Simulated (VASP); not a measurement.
# LiNbO3 (R-3c) in VASP: single point with PBE

Aim: the single point of LiNbO3 with PBE.

Program: VASP 6.6.1. These are calculated values, not measurements. Logs are shortened: lines on timing, memory, paths and dates and some standing lists are left out, and cuts for length are marked.

## (1) The cell of the first run

It takes space group R-3c (No. 167, trigonal). The conventional cell has a = 5.138 Å, b = 5.138 Å, c = 13.499 Å, α = 90.00°, β = 90.00°, γ = 120.00°. Li (site symmetry 32) has 3 O at 1.92 Å within 2.6 Å. Nb (site symmetry -3) has 6 O at 1.97 Å within 2.6 Å. O (site symmetry 2) has 1 Li at 1.92 Å and 2 Nb at 1.97 Å within 2.6 Å.

## (2) Single point, PBE

POSCAR

```
LiNbO3
1.0
   -2.5689000000      4.4494653195      0.0000000000
   -5.1378000000      0.0000000000      0.0000000000
   -2.5689000000      1.4831551065      4.4995666667
Li Nb O
2 2 6
Direct
    0.7500000000      0.7500000000      0.7500000000
    0.2500000000      0.2500000000      0.2500000000
    0.0000000000      0.0000000000      0.0000000000
    0.5000000000      0.5000000000      0.5000000000
    0.2500000000      0.8756500000      0.2500000000
    0.6243500000      0.2500000000      0.2500000000
    0.8756500000      0.6243500000      0.2500000000
    0.3756500000      0.7500000000      0.7500000000
    0.7500000000      0.1243500000      0.7500000000
    0.1243500000      0.3756500000      0.7500000000
```

INCAR.step1

```
  PREC = Accurate
  ENCUT = 650
  EDIFF = 1E-6
  ISMEAR = 0
  SIGMA = 0.05
  LREAL = False
  LASPH = True
  NELM = 120
  ALGO = Normal
  ISIF = 2
  LWAVE = False
  LCHARG = True
  LMAXMIX = 4
  GGA = PE
  NBANDS = 45
  GGA_COMPAT = False
  NEDOS = 2001
  LORBIT = 11
```

KPOINTS.step1

```
Automatic mesh
0
Gamma
  6 6 6
```

INCAR.step2

```
  PREC = Accurate
  ENCUT = 650
  EDIFF = 1E-6
  ISMEAR = -5
  SIGMA = 0.05
  LREAL = False
  LASPH = True
  NELM = 120
  ALGO = Normal
  ISIF = 2
  LWAVE = False
  LCHARG = False
  LMAXMIX = 4
  GGA = PE
  LORBIT = 11
  NEDOS = 1001
  ICHARG = 11
  GGA_COMPAT = False
```

KPOINTS.step2

```
Automatic mesh
0
Gamma
  9 9 9
```

Potentials or basis: VASP PAW PBE potentials, release 64 (Li_sv, Nb_sv, O).

Command:

```
$ cat potpaw_PBE.64/Li_sv/POTCAR potpaw_PBE.64/Nb_sv/POTCAR potpaw_PBE.64/O/POTCAR > POTCAR
$ cp INCAR.step1 INCAR
$ cp KPOINTS.step1 KPOINTS
$ mpirun -np 1 vasp_std > vasp.out
$ cp INCAR.step2 INCAR
$ cp KPOINTS.step2 KPOINTS
$ mpirun -np 1 vasp_std > vasp.out
```

OUTCAR:

```text
PREC = Accurate
   ENCUT = 650
   EDIFF = 1E-6
   ISMEAR = -5
   LREAL = False
   LASPH = True
   NELM = 120
   ISIF = 2
   GGA = PE
   LORBIT = 11
   ICHARG = 11

 ion  position               nearest neighbor table
   1  0.750  0.750  0.750-   8 1.92  10 1.92   9 1.92
   2  0.250  0.250  0.250-   6 1.92   7 1.92   5 1.92
   3  0.000  0.000  0.000-   5 1.97   9 1.97   8 1.97   6 1.97   7 1.97  10 1.97
   4  0.500  0.500  0.500-   5 1.97   9 1.97   7 1.97  10 1.97   6 1.97   8 1.97
   5  0.250  0.876  0.250-   2 1.92   3 1.97   4 1.97
   6  0.624  0.250  0.250-   2 1.92   3 1.97   4 1.97
   7  0.876  0.624  0.250-   2 1.92   4 1.97   3 1.97
   8  0.376  0.750  0.750-   1 1.92   3 1.97   4 1.97
   9  0.750  0.124  0.750-   1 1.92   3 1.97   4 1.97
  10  0.124  0.376  0.750-   1 1.92   4 1.97   3 1.97

  LATTYP: Found a trigonal (rhomboedric) cell.
 ALAT       =     5.3893502825
 COS(alpha) =     0.5455861393

  Lattice vectors:

 A1 = (   0.0000000000,  -2.9663102130,   4.4995666667)
 A2 = (   2.5689000000,   1.4831551065,   4.4995666667)
 A3 = (  -2.5689000000,   1.4831551065,   4.4995666667)

Analysis of symmetry for initial positions (statically):
=====================================================================
 Subroutine PRICEL returns:
 Original cell was already a primitive cell.

 Routine SETGRP: Setting up the symmetry group for a
 trigonal (rhombohedral) supercell.

 Subroutine GETGRP returns: Found 12 space group operations
 (whereof  6 operations were pure point group operations)
 out of a pool of 12 trial point group operations.

The static configuration has the point symmetry S_6 .
 The point group associated with its full space group is D_3d.

Analysis of symmetry for dynamics (positions and initial velocities):
=====================================================================
 Subroutine PRICEL returns:
 Original cell was already a primitive cell.

 Routine SETGRP: Setting up the symmetry group for a
 trigonal (rhombohedral) supercell.

 Subroutine GETGRP returns: Found 12 space group operations
 (whereof  6 operations were pure point group operations)
 out of a pool of 12 trial point group operations.

The dynamic configuration has the point symmetry S_6 .
 The point group associated with its full space group is D_3d.

 Subroutine INISYM returns: Found 12 space group operations
 (whereof  6 operations are pure point group operations),
 and found     1 'primitive' translations

----------------------------------------------------------------------------------------

                                     Primitive cell

  volume of cell :     102.8622

  direct lattice vectors                    reciprocal lattice vectors
    -2.568900000  4.449465319  0.000000000     0.000000000  0.224746105 -0.074081208
    -5.137800000  0.000000000  0.000000000    -0.194635836 -0.112373053 -0.074081208
    -2.568900000  1.483155106  4.499566667     0.000000000  0.000000000  0.222243623

  length of vectors
     5.137800000  5.137800000  5.389350283     0.236640734  0.236640734  0.222243623

  position of ions in fractional coordinates (direct lattice)
     0.750000000  0.750000000  0.750000000
     0.250000000  0.250000000  0.250000000
     0.000000000  0.000000000  0.000000000
     0.500000000  0.500000000  0.500000000
     0.250000000  0.875650000  0.250000000
     0.624350000  0.250000000  0.250000000
     0.875650000  0.624350000  0.250000000
     0.375650000  0.750000000  0.750000000
     0.750000000  0.124350000  0.750000000
     0.124350000  0.375650000  0.750000000

  ion indices of the primitive-cell ions
   primitive index   ion index
                 1           1
                 2           2
                 3           3
                 4           4
                 5           5
                 6           6
                 7           7
                 8           8
                 9           9
                10          10

----------------------------------------------------------------------------------------

 KPOINTS: Automatic mesh

Automatic generation of k-mesh.
 Grid dimensions read from file:
 generate k-points for:    9    9    9

 Generating k-lattice:

  Cartesian coordinates                     Fractional coordinates (reciprocal lattice)
     0.000000000  0.024971789 -0.008231245     0.111111111  0.000000000  0.000000000
    -0.021626204 -0.012485895 -0.008231245     0.000000000  0.111111111 -0.000000000
     0.000000000  0.000000000  0.024693736     0.000000000  0.000000000  0.111111111

  Length of vectors
     0.026293415  0.026293415  0.024693736

  Shift w.r.t. Gamma in fractional coordinates (k-lattice)
     0.000000000  0.000000000  0.000000000

 TETIRR: Found    369 inequivalent tetrahedra from     4374

 Subroutine IBZKPT returns following result:
 ===========================================

 Found     85 irreducible k-points:

 Following reciprocal coordinates:
            Coordinates               Weight
  0.000000  0.000000  0.000000      1.000000
  0.111111  0.000000 -0.000000      6.000000
  0.222222  0.000000 -0.000000      6.000000
  0.333333  0.000000 -0.000000      6.000000
  0.444444  0.000000 -0.000000      6.000000
  0.111111  0.111111 -0.000000      6.000000
[... 16 lines left out ...]
 -0.333333  0.333333  0.000000      6.000000
  0.444444  0.444444  0.000000      6.000000
 [... further k-points ...]
   k-points           NKPTS =     85   k-points in BZ     NKDIM =     85   number of bands    NBANDS=     40
   number of dos      NEDOS =   1001   number of ions     NIONS =     10
   total plane-waves  NPLWV = 110592
   dimension x,y,z NGX =    48 NGY =   48 NGZ =   48
   dimension x,y,z NGXF=    96 NGYF=   96 NGZF=   96
   ions per type =               2   2   6
   NGX,Y,Z   is equivalent  to a cutoff of  15.53, 15.53, 14.81 a.u.
   NGXF,Y,Z  is equivalent  to a cutoff of  31.06, 31.06, 29.61 a.u.
 SYSTEM =  unknown system
   PREC   = accura    normal or accurate (medium, high low for compatibility)
   ISTART =      0    job   : 0-new  1-cont  2-samecut
   ICHARG =     11    charge: 1-file 2-atom 10-const
   ISPIN  =      1    spin polarized calculation?
   LNONCOLLINEAR =      F non collinear calculations
   LSORBIT =      F    spin-orbit coupling
   LASPH  =      T    aspherical Exc in radial PAW
   ENCUT  =  650.0 eV  47.77 Ry    6.91 a.u.  10.68 10.68 11.20*2*pi/ulx,y,z
   NELM   =    120;   NELMIN=  2; NELMDL=  0     # of ELM steps
   EDIFF  = 0.1E-05   stopping-criterion for ELM
   LREAL  =      F    real-space projection
   EDIFFG = 0.1E-04   stopping-criterion for IOM
   NSW    =      0    number of steps for IOM
   IBRION =     -1    ionic relax: 0-MD 1-quasi-New 2-CG
   NFREE  =      0    steps in history (QN), initial steepest desc. (CG)
   ISIF   =      2    stress and relaxation
   ISYM   =      2    0-nonsym 1-usesym 2-fastsym
   POTIM  = 0.5000    time-step for ionic-motion
   TEBEG  =    0.0;   TEEND  =   0.0 temperature during run
   PSTRESS=    0.0 pullay stress
   NELECT =      68.0000    total number of electrons
   NUPDOWN=      -1.0000    fix difference up-down
   EMIN   =  10.00;   EMAX   =-10.00  energy-range for DOS
   EFERMI =   0.00;   METHOD = LEGACY
   ISMEAR =    -5;   SIGMA  =   0.05  broadening in eV -4-tet -1-fermi 0-gaus
   EFERMI_NEDOS =   21; number of points for ismear=-14 and -15
   IALGO  =     38    algorithm
   IMIX   =      4    mixing-type and parameters
     AMIX     =   0.40;   BMIX     =  1.00
     AMIX_MAG =   1.60;   BMIX_MAG =  1.00
  volume/ion in A,a.u.               =      10.29        69.41
  Fermi-wavevector in a.u.,A,eV,Ry     =   1.426130  2.694996 27.672180  2.033848
  Thomas-Fermi vector in A             =   2.546440
   LORBIT       =     11    0 simple, 1 ext, 2 COOP (PROOUT), +10 PAW based schemes
   GGA     = PE    functional components
   LHFCALC =     F    Hartree Fock is set to
   AEXX    =    0.0000 exact exchange contribution
   IVDW    =     0    specifies the selected vdW correction
   LEPSILON=     F    determine dielectric tensor
   LRPA    =     F    only Hartree local field effects (RPA)
 non-spin polarized calculation
 Fermi weights with tetrahedron method with Bloechl corrections
  energy-cutoff  :      650.00
  volume of cell :      102.86
 maximum number of plane-waves:      3916
 NGX is ok and might be reduce to    48

 number of electron      68.0000010 magnetization

 Free energy of the ion-electron system (eV)
  ---------------------------------------------------
  ext. energy  EPLUGINS =         0.00000000
  ---------------------------------------------------
  free energy    TOTEN  =       -79.61060730 eV

  energy without entropy =      -79.61060730  energy(sigma->0) =      -79.61060730

 E-fermi :   4.0729     XC(G=0): -10.9742

 val. band max:        4.0204769742   @ k =   0.0000   0.0000   0.0000
 cond. band min:       6.6983362831   @ k =   0.4444   0.4444   0.0000
 fundamental gap:      2.6778593089
 Fermi energy:         4.0728580681

 k-point     1 :       0.0000    0.0000    0.0000
  band No.  band energies     occupation
      1     -50.3245      2.00000
      2     -50.3059      2.00000
      3     -38.6585      2.00000
      4     -38.6561      2.00000
      5     -26.6052      2.00000
      6     -26.6052      2.00000
[... 32 lines left out ...]
     39       8.8713      0.00000
[... 988 lines left out ...]
     39       9.2403      0.00000
     40       9.5745      0.00000

 [... further k-points ...]

------------------------ aborting loop because EDIFF is reached ----------------------------------------

  FORCE on cell =-STRESS in cart. coord.  units (eV):
  Direction    XX          YY          ZZ          XY          YZ          ZX
  --------------------------------------------------------------------------------------
  -------------------------------------------------------------------------------------
  Total        5.9130757      5.9130757      6.2845809      0.0000000     -0.0000000      0.0000000
  in kB       92.1018408     92.1018408     97.8883915      0.0000000     -0.0000000      0.0000000
  external PRESSURE =      94.0306910 kB  Pullay stress =       0.0000000 kB

 VOLUME and BASIS-vectors are now :
 -----------------------------------------------------------------------------
  energy-cutoff  :      650.00
  volume of cell :      102.86
      direct lattice vectors                 reciprocal lattice vectors
    -2.568900000  4.449465319  0.000000000     0.000000000  0.224746105 -0.074081208
    -5.137800000  0.000000000  0.000000000    -0.194635836 -0.112373053 -0.074081208
    -2.568900000  1.483155106  4.499566667     0.000000000  0.000000000  0.222243623

 POSITION                                       TOTAL-FORCE (eV/Angst)
 -----------------------------------------------------------------------------------
     -7.70670      4.44947      3.37468         0.000000     -0.000000     -0.000000
     -2.56890      1.48316      1.12489         0.000000     -0.000000     -0.000000
      0.00000      0.00000      0.00000         0.000000     -0.000000      0.000000
     -5.13780      2.96631      2.24978         0.000000     -0.000000      0.000000
     -5.78336      1.48316      1.12489        -0.117517     -0.000000     -0.000000
     -3.53057      3.14881      1.12489         0.058759     -0.101773      0.000000
     -6.09947      4.26696      1.12489         0.058759      0.101773      0.000000
     -6.74503      2.78381      3.37468        -0.058759      0.101773     -0.000000
     -4.49224      4.44947      3.37468         0.117517     -0.000000      0.000000
     -4.17613      1.66566      3.37468        -0.058759     -0.101773     -0.000000
 -----------------------------------------------------------------------------------
    total drift:                               -0.000000      0.000000      0.000000

  FREE ENERGIE OF THE ION-ELECTRON SYSTEM (eV)
  ---------------------------------------------------
  free  energy   TOTEN  =       -79.6106073034 eV

  energy  without entropy=      -79.6106073034  energy(sigma->0) =      -79.61060730

 total charge

# of ion       s       p       d       tot
------------------------------------------
    1        2.022   0.055   0.000   2.077
    2        2.022   0.055   0.000   2.077
    3        2.219   6.164   2.020  10.403
    4        2.219   6.164   2.020  10.403
    5        1.567   3.530   0.000   5.097
    6        1.567   3.530   0.000   5.097
    7        1.567   3.530   0.000   5.097
    8        1.567   3.530   0.000   5.097
    9        1.567   3.530   0.000   5.097
   10        1.567   3.530   0.000   5.097
--------------------------------------------------
tot         17.883  33.617   4.039  55.540
```

It took 24 min on 1 thread of Oxide Virtual Turin-like, shared host; peak memory 0.53 GiB.

What came out:

- Valence electrons inside the program's atomic spheres: Li 2.08; Nb 10.40; O 5.10

Levels at points of the mesh, in eV from the valence-band top:
```csv
k point,band 31,band 32,band 33,band 34,band 35,band 36,band 37,band 38
"(0.00, 0.00, 0.00)",-0.33,-0.20,-0.20,0.00,2.73,2.73,2.87,4.85
```
